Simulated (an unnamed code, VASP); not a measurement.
# CaSiN in VASP and in the unnamed code

```
Ca Si N
1.0
     3.86904    0.00000    0.00000
     0.00000    3.86904    0.00000
     0.00000    0.00000    3.81798
Ca Si N
1 1 1
Direct
  0.50000 0.50000 0.00000
  0.00000 0.00000 0.00000
  0.50000 0.50000 0.50000
```

Alike in both runs: task single point; functional PBE; k mesh 4 × 4 × 4; occupations gaussian, width 0.1 eV; no spin polarisation.

```csv
,VASP,unnamed code
version,VASP 6.6.1,unnamed code
potentials or method,"VASP PAW PBE potentials, release 64 (Ca_sv, Si, N)","scalar-relativistic, plane waves, PAW"
plane-wave cutoff (eV),600,420
valence electrons in the cell,19,19
```

|  | VASP | unnamed code | unnamed code less VASP |
| --- | --- | --- | --- |
| gap on the k mesh at the Fermi level (eV) | none | none | - |
| pressure (GPa) | 20.8 | 20.4 | -0.38 |
| traceless stress, the component that is largest in VASP (GPa) | 16.15 | 15.39 | -0.755 |

A gap of «none» marks a metal or a gap that the smearing closes.

The k mesh is coarse, so the values compare programs but aren't converged.

Cost of the runs:

- unnamed code: 0.95 s of wall time on 1 thread of an Intel Xeon Platinum 8488C (Sapphire Rapids), started by `dft run input.yaml --threads 1 --pin off --max-ram 2560MiB --backend cpu --events-out ev --progress --plain --runs-dir out`.

Each run was timed once on a host shared with other jobs, which can slow it. A time includes anything else that the run computed. The unnamed code was a development build.
